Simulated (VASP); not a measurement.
Here is a VASP 6.6.1 calculation.

Contents of POSCAR:

```
AlAu
1.0
    3.2239420000      0.0000000000      0.0000000000
    0.0000000000      3.2239420000      0.0000000000
    0.0000000000      0.0000000000      3.2239420000
Al Au
1 1
Direct
   -0.0900000000     -0.0900000000     -0.0900000000
    0.5900000000      0.5900000000      0.5900000000
```

The input INCAR.step1:

```
  PREC = Accurate
  ENCUT = 520
  ISMEAR = -1
  SIGMA = 0.05
  LREAL = F
  LASPH = T
  NELM = 100
  NBANDS = 14
  GGA = PE
  ALGO = Normal
  EDIFF = 1E-4
  LWAVE = T
  LCHARG = F
```

File INCAR.step2:

```
  PREC = Accurate
  ENCUT = 520
  EDIFF = 1E-6
  ISMEAR = -1
  SIGMA = 0.05
  LREAL = F
  LASPH = T
  NELM = 100
  ALGO = Normal
  ISIF = 2
  LWAVE = F
  LCHARG = F
  METAGGA = R2SCAN
  LMIXTAU = T
  NBANDS = 14
  ISTART = 1
```

Contents of KPOINTS:

```
Automatic mesh
0
Gamma
  9 9 9
```

Potentials or basis: VASP PAW PBE potentials, release 64 (Al, Au).

Command:

```console
$ cat potpaw_PBE.64/Al/POTCAR potpaw_PBE.64/Au/POTCAR > POTCAR
$ cp INCAR.step1 INCAR
$ mpirun -np 1 vasp_std > vasp.out
$ cp INCAR.step2 INCAR
$ mpirun -np 1 vasp_std > vasp.out
```

(1) Predict the pressure.

(2) What does it give for the band gap on the k mesh?

(3) What does it give for the largest force?

## Answers

(1) 60.1 GPa.

(2) zero (band 7 reaches 13.21 eV, above the bottom of band 8 at 7.95 eV).

(3) 19.417 eV/Å.

Caveat: the cell differs from its parent crystal (shortest bond scaled by 0.64, source dft); the PAW data sets were made with another functional, which shifts forces and pressure a little; spin-orbit coupling is left out, which moves the levels of the heavy elements.

The r2SCAN single point behind this (2 atoms in its input) took 36 s of wall time on one MPI rank of Intel Xeon 6975P-C (Granite Rapids). The host was shared with other jobs, which can slow a run.
